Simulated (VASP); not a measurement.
# Zr3TaTi3Re5 (P1) in VASP: single point with PBE

Aim: the single point of Zr3TaTi3Re5 with PBE.

Program: VASP 6.6.1. These are calculated values, not measurements. Logs are shortened: lines on timing, memory, paths and dates and some standing lists are left out, and cuts for length are marked.

**1. The cell of the first run**

The typed cell holds 12 atoms: a = 5.738 Å, b = 5.536 Å, c = 7.010 Å, α = 97.50°, β = 99.41°, γ = 109.04°.

**2. Single point, PBE**

File INCAR:

```
  PREC = Accurate
  ENCUT = 550
  EDIFF = 1E-6
  ISMEAR = 0
  SIGMA = 0.1
  LREAL = False
  LASPH = True
  NELM = 300
  ALGO = All
  ISIF = 2
  LWAVE = False
  LCHARG = False
  GGA = PE
  ISYM = 0
  NBANDS = 71
  GGA_COMPAT = False
  ISEARCH = 1
  KPAR = 4
```

File KPOINTS:

```
regular mesh
0
Gamma
  4 4 3
```

File POSCAR:

```
Zr3TaTi3Re5
1.0
   -3.3594903665     -3.2402257108      3.3367485310
   -3.1847752215      3.2020039290     -3.2026686688
    1.7072088819     -4.7503700843     -4.8644985098
Ti Zr Ta Re
3 3 1 5
Direct
    0.6801307795      0.6736575661      0.6672760649
    0.8170303972      0.3248115915      0.3288827985
    0.9843106985      0.4851443886      0.9909426620
    0.1711477367      0.6698464668      0.6765430576
    0.3424818822      0.8430942172      0.3334577374
    0.5009117841      0.5041454154      0.0004660208
    0.3175691461      0.3230231741      0.3356844705
    0.6718876814      0.1714742860      0.6784616249
    0.1551329962      0.1616336052      0.6611383611
    0.8413950275      0.8423560975      0.3395719225
    0.5085506715      0.0108021666      0.9961278193
    0.9946276237      0.0049219282      0.0036448246
```

Potentials or basis: VASP PAW PBE potentials, release 64 (Ti_sv, Zr_sv, Ta_pv, Re).

Launch:

```bash
$ cat potpaw_PBE.64/Ti_sv/POTCAR potpaw_PBE.64/Zr_sv/POTCAR potpaw_PBE.64/Ta_pv/POTCAR potpaw_PBE.64/Re/POTCAR > POTCAR
$ mpirun -np 4 vasp_std > vasp.out
```

OUTCAR:

```text
PREC = Accurate
   ENCUT = 550
   EDIFF = 1E-6
   ISMEAR = 0
   LREAL = False
   LASPH = True
   NELM = 300
   ISIF = 2
   GGA = PE
   ISYM = 0

 ion  position               nearest neighbor table
   1  0.680  0.674  0.667-  12 2.74   8 2.76  10 2.77   8 2.78   4 2.81   7 2.85   6 2.85   4 2.92
                             9 3.16   5 3.22
   2  0.817  0.325  0.329-  11 2.68  10 2.73  10 2.81   3 2.84   8 2.86   7 2.87   7 2.87   4 2.89
                             5 3.14   6 3.16   5 3.41
   3  0.984  0.485  0.991-   8 2.59  12 2.69   4 2.77   6 2.82   2 2.84  12 2.85   5 2.90   6 2.92
                            11 3.12   7 3.24
   4  0.171  0.670  0.677-  11 2.72   9 2.77   9 2.77   3 2.77   1 2.81   2 2.89   5 2.90   1 2.92
                             6 3.14  10 3.22  12 3.26   7 3.26   8 3.27   8 3.28
   5  0.342  0.843  0.333-   7 2.71   8 2.80   7 2.84  11 2.85  10 2.86  10 2.88   3 2.90   4 2.90
                             2 3.14  12 3.21   1 3.22   6 3.23   9 3.24   2 3.41
   6  0.501  0.504  0.000-  11 2.74  11 2.80  10 2.81   3 2.82   9 2.83   1 2.85   7 2.89   3 2.92
                             4 3.14   2 3.16   8 3.20   5 3.23  12 3.25  12 3.30
   7  0.318  0.323  0.336-   5 2.71  12 2.71   9 2.75   5 2.84   1 2.85   2 2.87   2 2.87   6 2.89
                            10 3.14   3 3.24   4 3.26   8 3.26  11 3.30  10 3.41
   8  0.672  0.171  0.678-   3 2.59  11 2.70   1 2.76   1 2.78   5 2.80   9 2.81   2 2.86   9 2.93
                            12 3.12   6 3.20   7 3.26   4 3.27  10 3.27   4 3.28
   9  0.155  0.162  0.661-  10 2.65   7 2.75   4 2.77   4 2.77   8 2.81   6 2.83  12 2.85   8 2.93
                             1 3.16  11 3.22   5 3.24
  10  0.841  0.842  0.340-   9 2.65   2 2.73   1 2.77  12 2.80   6 2.81   2 2.81   5 2.86   5 2.88
                             7 3.14   4 3.22  11 3.25   8 3.27   7 3.41
  11  0.509  0.011  0.996-   2 2.68   8 2.70   4 2.72   6 2.74  12 2.79   6 2.80   5 2.85  12 2.95
                             3 3.12   9 3.22  10 3.25   7 3.30
  12  0.995  0.005  0.004-   3 2.69   7 2.71   1 2.74  11 2.79  10 2.80   9 2.85   3 2.85  11 2.95
                             8 3.12   5 3.21   6 3.25   4 3.26   6 3.30

IMPORTANT INFORMATION: All symmetrisations will be switched off!
NOSYMM: (Re-)initialisation of all symmetry stuff for point group C_1.

----------------------------------------------------------------------------------------

                                     Primitive cell

  volume of cell :     203.5946

  direct lattice vectors                    reciprocal lattice vectors
    -3.359490367 -3.240225711  3.336748531    -0.151231914 -0.102949470  0.047458873
    -3.184775221  3.202003929 -3.202668669    -0.155273566  0.052288753 -0.105555658
     1.707208882 -4.750370084 -4.864498510    -0.001507469 -0.105042697 -0.103521848

  length of vectors
     5.737519406  5.536488867  7.010272738     0.189002724  0.194899952  0.147489029

  position of ions in fractional coordinates (direct lattice)
     0.680130779  0.673657566  0.667276065
     0.817030397  0.324811592  0.328882798
     0.984310699  0.485144389  0.990942662
[... 120 lines left out ...]
   LORBIT       =      0    0 simple, 1 ext, 2 COOP (PROOUT), +10 PAW based schemes
   GGA     = PE    functional components
   LHFCALC =     F    Hartree Fock is set to
   AEXX    =    0.0000 exact exchange contribution
   IVDW    =     0    specifies the selected vdW correction
   LEPSILON=     F    determine dielectric tensor
   LRPA    =     F    only Hartree local field effects (RPA)
 non-spin polarized calculation
 Gauss-broadening in eV      SIGMA  =   0.10
  energy-cutoff  :      550.00
  volume of cell :      203.59
 maximum number of plane-waves:      5988
 NGX is ok and might be reduce to    48

 number of electron     118.0000003 magnetization

 Free energy of the ion-electron system (eV)
  ---------------------------------------------------
  ext. energy  EPLUGINS =         0.00000000
  ---------------------------------------------------
  free energy    TOTEN  =      -124.77265119 eV

  energy without entropy =     -124.71750694  energy(sigma->0) =     -124.74507907

 E-fermi :   8.4016     XC(G=0): -12.5265

 val. band max:        8.4011562904   @ k =   0.0000   0.2500   0.3333
 cond. band min:       8.4099293438   @ k =  -0.2500  -0.2500   0.3333
 fundamental gap:      0.0087730534
 Fermi energy:         8.4016263800

 k-point     1 :       0.0000    0.0000    0.0000
  band No.  band energies     occupation
      1     -48.1093      2.00000
      2     -48.0906      2.00000
      3     -48.0099      2.00000
      4     -39.5392      2.00000
      5     -39.4830      2.00000
      6     -39.3882      2.00000
[... 1765 lines left out ...]
     70      10.2655      0.00000
     71      10.4314      0.00000

 [... further k-points ...]

------------------------ aborting loop because EDIFF is reached ----------------------------------------

  FORCE on cell =-STRESS in cart. coord.  units (eV):
  Direction    XX          YY          ZZ          XY          YZ          ZX
  --------------------------------------------------------------------------------------
  -------------------------------------------------------------------------------------
  Total       -0.2992754     -0.2008707     -0.3210494     -0.0718923      0.0171151     -0.1942002
  in kB       -2.3551319     -1.5807416     -2.5264817     -0.5657525      0.1346864     -1.5282481
  external PRESSURE =      -2.1541184 kB  Pullay stress =       0.0000000 kB

 VOLUME and BASIS-vectors are now :
 -----------------------------------------------------------------------------
  energy-cutoff  :      550.00
  volume of cell :      203.59
      direct lattice vectors                 reciprocal lattice vectors
    -3.359490367 -3.240225711  3.336748531    -0.151231914 -0.102949470  0.047458873
    -3.184775221  3.202003929 -3.202668669    -0.155273566  0.052288753 -0.105555658
     1.707208882 -4.750370084 -4.864498510    -0.001507469 -0.105042697 -0.103521848

 POSITION                                       TOTAL-FORCE (eV/Angst)
 -----------------------------------------------------------------------------------
     -3.29116     -3.21653     -3.13404        -0.007826     -0.008203      0.002397
     -3.21779     -3.16963      0.08611         0.004215      0.012561      0.005431
     -3.16011     -6.34330     -3.08980         0.022736     -0.001529      0.007912
     -1.55328     -1.62354     -4.86526         0.011319      0.009045     -0.007831
     -3.26635      0.00582     -3.17948        -0.026826     -0.004258      0.007689
     -3.28760     -0.01101      0.05454        -0.007091     -0.003912      0.003565
     -1.52254     -1.58930     -1.60782         0.020398      0.004601      0.008058
     -1.64503     -4.85095     -1.60763        -0.012956     -0.003785     -0.000658
      0.09277     -3.12577     -3.21613         0.013415      0.011771      0.004554
     -4.92965     -1.64217     -1.54211        -0.009508     -0.025860     -0.021404
     -0.04228     -6.34521     -3.18335        -0.018152     -0.009577      0.001227
     -3.35089     -3.22437      3.28533         0.010277      0.019147     -0.010940
 -----------------------------------------------------------------------------------
    total drift:                                0.002254      0.000954      0.001776

  FREE ENERGIE OF THE ION-ELECTRON SYSTEM (eV)
  ---------------------------------------------------
  free  energy   TOTEN  =      -124.7726511944 eV

  energy  without entropy=     -124.7175062610  energy(sigma->0) =     -124.74507873
```

It took 12 min on 4 MPI ranks of Intel Xeon Platinum 8488C (Sapphire Rapids), shared host; peak memory 0.9 GiB.

Results:

```
Free energy            : -124.7727 eV
Pressure               : -0.2 GPa
Largest force          : 0.035 eV/Å
Band gap on the k mesh : zero (bands 59 and 60 overlap by 1.03 eV)
```

Forces in eV/Å, atoms in the order of the input:
```
Ti  -0.008 -0.008  0.002
Ti   0.004  0.013  0.005
Ti   0.023 -0.002  0.008
Zr   0.011  0.009 -0.008
Zr  -0.027 -0.004  0.008
Zr  -0.007 -0.004  0.004
Ta   0.020  0.005  0.008
Re  -0.013 -0.004 -0.001
Re   0.013  0.012  0.005
Re  -0.010 -0.026 -0.021
Re  -0.018 -0.010  0.001
Re   0.010  0.019 -0.011
```

Caveat: spin-orbit coupling is left out, which moves the levels of the heavy elements.
